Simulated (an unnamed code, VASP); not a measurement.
## One calculation of ZrSiO4, two programs

```
Zr Si O
1.0
     0.00000   -6.61617    0.00000
     6.61617    0.00000    0.00000
    -3.30809    3.30809    8.96541
Zr Si O
6 6 24
Direct
  0.33214 0.33212 0.66602
  0.99885 0.99881 0.99935
  0.66549 0.66546 0.33268
  0.58220 0.08211 0.16601
  0.24883 0.74879 0.49934
  0.91547 0.41547 0.83267
  0.16552 0.16547 0.33268
  0.83217 0.83214 0.66601
  0.49882 0.49877 0.99935
  0.08214 0.58215 0.16601
  0.74882 0.24880 0.49934
  0.41551 0.91544 0.83269
  0.62303 0.43853 0.87879
  0.28977 0.10524 0.21215
  0.95640 0.77191 0.54548
  0.02190 0.70638 0.04548
  0.68864 0.37303 0.37881
  0.35528 0.03968 0.71215
  0.02183 0.33739 0.04547
  0.68856 0.00404 0.37880
  0.35521 0.67069 0.71213
  0.92077 0.10518 0.21214
  0.58741 0.77184 0.54546
  0.25405 0.43851 0.87882
  0.55908 0.37453 0.11987
  0.22574 0.04124 0.45322
  0.89240 0.70791 0.78654
  0.95794 0.64242 0.28656
  0.62457 0.30905 0.61986
  0.29128 0.97568 0.95322
  0.32691 0.64240 0.28655
  0.99358 0.30910 0.61989
  0.66027 0.97572 0.95323
  0.22576 0.41023 0.45321
  0.89247 0.07691 0.78654
  0.55911 0.74353 0.11989
```

Alike in both runs: functional PBEsol; k mesh 2 × 2 × 2; occupations gaussian, width 0.02 eV; no spin polarisation.

The unnamed code relaxed the structure, and its values are those at the end. VASP's run is a single point on that final structure, the one shown.

|  | VASP | unnamed code |
| --- | --- | --- |
| version | VASP 6.6.1 | unnamed code |
| potentials or method | VASP PAW PBE potentials, release 64 (Zr_sv, Si, O) | scalar-relativistic, plane waves, PAW |
| plane-wave cutoff (eV) | 600 | 420 |
| valence electrons in the cell | 240 | 240 |

The unnamed code gave:

```
gap on the k mesh at the Fermi level (eV) : 4.72
least direct gap on the mesh (eV)         : 4.94
rms of the force components (eV/Å)        : 0.002
```

Task: What did VASP give for the same quantities?

Result: gap on the k mesh at the Fermi level (eV): 4.72; least direct gap on the mesh (eV): 4.95; rms of the force components (eV/Å): 0.035.

VASP's potentials were made for PBE, not for PBEsol. With one functional, cell and mesh, what is left measures potentials, basis and numerics.

The k mesh is coarse, so the values compare programs but aren't converged.

Time and hardware:

- unnamed code: 20 s of wall time on 8 threads of an Arm Neoverse V2, started by `dft run input.yaml --threads 8 --pin off --max-ram 16384MiB --backend cpu --events-out ev --progress --plain --runs-dir out`.

Each run was timed once on a host shared with other jobs, which can slow it. The unnamed code's time covers its whole relaxation, of 5 steps. The unnamed code was a development build.
